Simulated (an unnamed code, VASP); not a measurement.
**One calculation of Ag, two programs**

```xyz
4
Lattice="-2.8671 0.0000 0.0000 0.0000 0.0000 -4.6907 0.0000 -4.9659 0.0000" Properties=species:S:1:pos:R:3 pbc="T T T"
Ag   -1.5396   -0.9337   -3.5180
Ag   -0.1061   -3.4167   -3.5180
Ag    0.1061   -1.5492   -1.1727
Ag   -1.3275   -4.0322   -1.1727
```

Change from the starting cell: mode 4 (70.8 1/cm) frozen in, largest displacement -0.150 Å.

Alike in both runs: task single point; functional PBEsol; k mesh 20 × 14 × 12; occupations gaussian, width 0.15 eV; no spin polarisation.

|  | VASP | unnamed code |
| --- | --- | --- |
| version | VASP 6.6.1 | unnamed code |
| potentials or method | VASP PAW PBE potentials, release 64 (Ag) | scalar-relativistic, plane waves, PAW |
| plane-wave cutoff (eV) | 500 | 420 |
| valence electrons in the cell | 44 | 76 |

```tsv
	VASP	unnamed code	unnamed code less VASP
gap on the k mesh at the Fermi level (eV)	none	none	-
pressure (GPa)	0.7	0.9	+0.19
traceless stress, the component that is largest in VASP (GPa)	-2.56	-2.59	-0.026
rms of the force components (eV/Å)	0.229	0.231	+0.0017
```

VASP's potentials were made for PBE, not for PBEsol. Atom by atom the forces differ by 0.002 eV/Å (rms over components). A gap of «none» marks a metal or a gap that the smearing closes. VASP's potentials hold 44 valence electrons a cell and the unnamed code's 76, so a difference there can come from the potentials and not from the codes.

How long it took:

|  | VASP | unnamed code |
| --- | --- | --- |
| wall time | not given | 56 s |
| run on | 1 core | 2 threads |
| processor | virtual AMD Turin | Arm Neoverse V1 |
| launch command | `mpirun -np 1 vasp_std > vasp.out` | `dft run input.yaml --threads 2 --pin off --max-ram 5120MiB --backend cpu --events-out ev --progress --plain --runs-dir out` |

Each time is that of a single run on a host shared with other jobs, which can slow it. A time includes anything else that the run computed. The unnamed code was a development build. These times show the scale of the cost.
